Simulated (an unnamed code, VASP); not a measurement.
## MgSe: VASP beside the unnamed code

```
Mg Se
1.0
     4.09482    0.00000    0.00000
    -2.04741    3.54622    0.00000
     0.00000    0.00000    6.81672
Mg Se
2 2
Direct
  0.66667 0.33333 0.49831
  0.33333 0.66667 0.99831
  0.66667 0.33333 0.87669
  0.33333 0.66667 0.37669
```

Change from the starting cell: equal xx and yy strain of -3 %.

Alike in both runs: task single point; functional PBE; k mesh 7 × 7 × 4; occupations fermi-dirac, width 0.01 eV; no spin polarisation.

```csv
,VASP,unnamed code
version,VASP 6.6.1,unnamed code
potentials or method,"VASP PAW PBE potentials, release 64 (Mg, Se), cutoff 600 eV","all-electron LAPW, scalar-relativistic"
```

The unnamed code gave:

| Quantity | Value |
| --- | --- |
| gap on the k mesh at the Fermi level (eV) | 2.95 |
| pressure (GPa) | 4.6 |
| traceless stress, the component that is largest in VASP (GPa) | -2.09 |
| rms of the force components (eV/Å) | 0.138 |

**Question.** Which values does VASP return?

**Answer.** gap on the k mesh at the Fermi level (eV): 2.95; pressure (GPa): 4.6; traceless stress, the component that is largest in VASP (GPa): -2.10; rms of the force components (eV/Å): 0.138.

Atom by atom the forces differ by 0.001 eV/Å (rms over components). The unnamed code ran all-electron here, and VASP with PAW potentials.

How long it took:

- unnamed code: 64 s of wall time on 1 thread of an Arm Neoverse V1, started by `dft run input.yaml --threads 1 --pin off --max-ram 6144MiB --backend cpu --events-out ev --progress --plain --runs-dir out`.

Each time is that of a single run on a shared host, so it is rough. A time includes anything else that the run computed. The unnamed code was a development build.
